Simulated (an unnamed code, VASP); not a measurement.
## HCl in VASP and in the unnamed code

```
Cl H
1.0
     7.71385    0.00000    0.00000
     0.00000    7.71385    0.00000
     0.00000    0.00000    7.71385
Cl H
10 10
Direct
  0.35521 0.92618 0.80883
  0.73220 0.97401 0.35709
  0.35114 0.18373 0.17255
  0.15258 0.78542 0.40018
  0.78144 0.74049 0.75878
  0.01395 0.32404 0.53028
  0.44763 0.46572 0.59447
  0.14516 0.53885 0.97188
  0.72063 0.50265 0.21180
  0.87695 0.13451 0.95666
  0.36935 0.02292 0.95035
  0.77955 0.03905 0.20699
  0.29381 0.31994 0.08836
  0.99775 0.85422 0.38935
  0.62151 0.79871 0.76575
  0.93441 0.40956 0.40612
  0.28558 0.43163 0.55377
  0.24711 0.67014 0.93732
  0.60545 0.47026 0.33236
  0.85963 0.98516 0.87527
```

Alike in both runs: functional PBE; dispersion D3(BJ); k mesh 1 × 1 × 1; occupations fermi-dirac, width 0.05 eV; no spin polarisation.

The unnamed code relaxed the structure, and its values are those at the end. VASP's run is a single point on that final structure, the one shown.

|  | VASP | unnamed code |
| --- | --- | --- |
| version | VASP 6.6.1 | unnamed code |
| potentials or method | VASP PAW PBE potentials, release 64 (Cl, H) | scalar-relativistic, plane waves, PAW |
| plane-wave cutoff (eV) | 520 | 420 |
| valence electrons in the cell | 80 | 80 |

```csv
,VASP,unnamed code,unnamed code less VASP
rms of the force components (eV/Å),0.103,0.052,-0.0513
```

Time and hardware:

- unnamed code: 28 s of wall time on 1 thread of an Arm Neoverse V1, started by `dft run input.yaml --threads 1 --pin off --max-ram 3072MiB --backend cpu --events-out ev --progress --plain --runs-dir out`.

Each time is that of a single run on a shared host, so it is rough. The unnamed code's time covers its whole relaxation, of 13 steps. The unnamed code was a development build. These times show the scale of the cost.
